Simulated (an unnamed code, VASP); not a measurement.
# Ta: VASP beside the unnamed code

File INCAR:

```
SYSTEM = Ta
ALGO = Fast ; EDIFF = 1E-6
EDIFFG = -0.001 ; ENCUT = 600
IBRION = 2 ; ISIF = 3
ISMEAR = -1 ; LASPH = .True.
LCHARG = .False. ; LREAL = .False.
LWAVE = .False. ; NELM = 60
NSW = 80 ; PREC = Accurate
SIGMA = 0.15
```

The input KPOINTS:

```
k-points
0
Gamma
  16 16 16
  0 0 0
```

POSCAR

```
Ta
1.0
   -1.6263540842      1.6263540842      1.6263540842
    1.6263540842     -1.6263540842      1.6263540842
    1.6263540842      1.6263540842     -1.6263540842
Ta
1
Direct
    0.0000000000      0.0000000000      0.0000000000
```

Input for the unnamed code:

```yaml
crystal:
  lattice:
    - [-1.6263540842, 1.6263540842, 1.6263540842]
    - [1.6263540842, -1.6263540842, 1.6263540842]
    - [1.6263540842, 1.6263540842, -1.6263540842]
  atoms:
    - { symbol: Ta, position: [0.0, 0.0, 0.0] }
basis:
  ecutwfc: 420
kpoints:
  mp_grid: { grid: [16, 16, 16] }
hamiltonian:
  xc: lda
  pseudopotentials: { kind: paw, paw: { folder: soft_1 } }
scf:
  occupations: { method: fermi_dirac, width: 0.15 }
output:
  forces: true
  stress: true
  eigenvalues: true
relax:
  adjacent_minimum: "off"
  f_tol: 0.001
  max_steps: 60
  cell: { stress_tol: 0.01 }
```

Alike in both runs: task relaxation of cell and atoms; functional LDA; k mesh 16 × 16 × 16; occupations fermi-dirac, width 0.15 eV; no spin polarisation.

|  | VASP | unnamed code |
| --- | --- | --- |
| version | VASP 6.6.1 | unnamed code |
| potentials or method | VASP PAW LDA potentials, release 64 (Ta_pv), cutoff 600 eV | scalar-relativistic, plane waves, PAW |
| valence electrons in the cell | 11 | 13 |

The unnamed code gave:

- gap on the k mesh at the Fermi level, each at its own relaxed structure (eV): none
- relaxed volume (Å³/atom): 17.25
- relaxed cell length with the largest relative difference (Å): 2.819

Problem. Estimate VASP's values.

Solution. gap on the k mesh at the Fermi level, each at its own relaxed structure (eV): none; relaxed volume (Å³/atom): 17.32; relaxed cell length with the largest relative difference (Å): 2.823.

LDA's correlation is that of Perdew and Zunger in VASP and of Perdew and Wang (1992) in the unnamed code. A gap of «none» marks a metal or a gap that the smearing closes. VASP's potentials hold 11 valence electrons a cell and the unnamed code's 13, so a difference there can come from the potentials and not from the codes.

Neither program's run includes spin-orbit coupling.

How long it took:

|  | VASP | unnamed code |
| --- | --- | --- |
| wall time | not given | 7.1 s |
| run on | 1 core | 3 threads |
| processor | Intel Xeon 6975P-C (Granite Rapids) | Intel Xeon at 2.6 GHz (Ice Lake) |
| launch command | `mpirun -np 1 vasp_std > vasp.out` | `dft run input.yaml --threads 3 --pin off --max-ram 6144MiB --backend cpu --events-out ev --progress --plain --runs-dir out` |

Each time is that of a single run on a shared host, so it is rough. The unnamed code's time covers its whole relaxation, of 4 steps. The unnamed code was a development build. These times show the scale of the cost.
